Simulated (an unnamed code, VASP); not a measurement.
# Ag: VASP beside the unnamed code

The input POSCAR:

```
Ag
1.0
    0.0000000000      1.9818070000      1.9818070000
    1.9818070000      0.0000000000      1.9818070000
    1.9818070000      1.9818070000      0.0000000000
Ag
1
Direct
    0.0000000000      0.0000000000      0.0000000000
```

File INCAR.step1:

```
SYSTEM = Ag
PREC     = Accurate       ! precision mode
ENCUT    = 520            ! plane-wave cutoff, eV
ISMEAR   = 0              ! smearing method
SIGMA    = 0.15           ! smearing width, eV
LREAL    = .FALSE.        ! projectors in reciprocal space
LASPH    = .TRUE.         ! aspherical terms in the spheres
NELM     = 80             ! most SCF steps
NBANDS   = 12             ! bands
GGA      = PE             ! functional
ALGO     = Normal         ! electronic algorithm
EDIFF    = 1E-4           ! SCF threshold, eV
LWAVE    = .TRUE.         ! write WAVECAR
LCHARG   = .FALSE.        ! write CHGCAR
```

INCAR.step2

```
SYSTEM = Ag
PREC     = Accurate       ! precision mode
ENCUT    = 520            ! plane-wave cutoff, eV
EDIFF    = 1E-6           ! SCF threshold, eV
ISMEAR   = 0              ! smearing method
SIGMA    = 0.15           ! smearing width, eV
LREAL    = .FALSE.        ! projectors in reciprocal space
LASPH    = .TRUE.         ! aspherical terms in the spheres
NELM     = 80             ! most SCF steps
ALGO     = Normal         ! electronic algorithm
ISIF     = 2              ! what is computed and relaxed
LWAVE    = .FALSE.        ! write WAVECAR
LCHARG   = .FALSE.        ! write CHGCAR
METAGGA  = R2SCAN         ! meta-GGA
LMIXTAU  = .TRUE.       
NBANDS   = 12             ! bands
ISTART   = 1
```

The input KPOINTS:

```
regular mesh
0
G
  20 20 20
  0 0 0
```

Input for the unnamed code:

```yaml
crystal:
  lattice:
    - [0.0, 1.981807, 1.981807]
    - [1.981807, 0.0, 1.981807]
    - [1.981807, 1.981807, 0.0]
  atoms:
    - { symbol: Ag, position: [0.0, 0.0, 0.0] }
basis:
  ecutwfc: 500
kpoints:
  mp_grid: { grid: [20, 20, 20] }
hamiltonian:
  xc: r2scan
scf:
  occupations: { method: gaussian, width: 0.15 }
output:
  forces: true
  stress: true
  eigenvalues: true
```

Change from the starting cell: strain -0.030 along x and y, -0.030 along z, atoms carried along.

Alike in both runs: task single point; functional r2SCAN; k mesh 20 × 20 × 20; occupations gaussian, width 0.15 eV; no spin polarisation.

|  | VASP | unnamed code |
| --- | --- | --- |
| version | VASP 6.6.1 | unnamed code |
| potentials or method | VASP PAW PBE potentials, release 64 (Ag) | scalar-relativistic, plane waves, PAW |
| plane-wave cutoff (eV) | 520 | 500 |
| valence electrons in the cell | 11 | 19 |

```tsv
	VASP	unnamed code	unnamed code less VASP
gap on the k mesh at the Fermi level (eV)	none	none	-
pressure (GPa)	15.0	14.6	-0.37
```

VASP's potentials were made for PBE, not for r2SCAN. A gap of «none» marks a metal or a gap that the smearing closes. The functional is the same, so the differences come from potentials, cutoffs and numerics. VASP's potentials hold 11 valence electrons a cell and the unnamed code's 19, so a difference there can come from the potentials and not from the codes.

How long it took:

|  | VASP | unnamed code |
| --- | --- | --- |
| wall time | not given | 5.7 s |
| run on | 1 core | 1 thread |
| processor | Intel Xeon Platinum 8259CL (Skylake/Cascade Lake) | Intel Xeon Platinum 8488C (Sapphire Rapids) |
| launch command | `mpirun -np 1 vasp_std > vasp.out` | `dft run input.yaml --threads 1 --pin off --max-ram 2560MiB --backend cpu --events-out ev --progress --plain --runs-dir out` |

Each time is that of a single run on a host shared with other jobs, which can slow it. A time includes anything else that the run computed. The unnamed code was a development build.
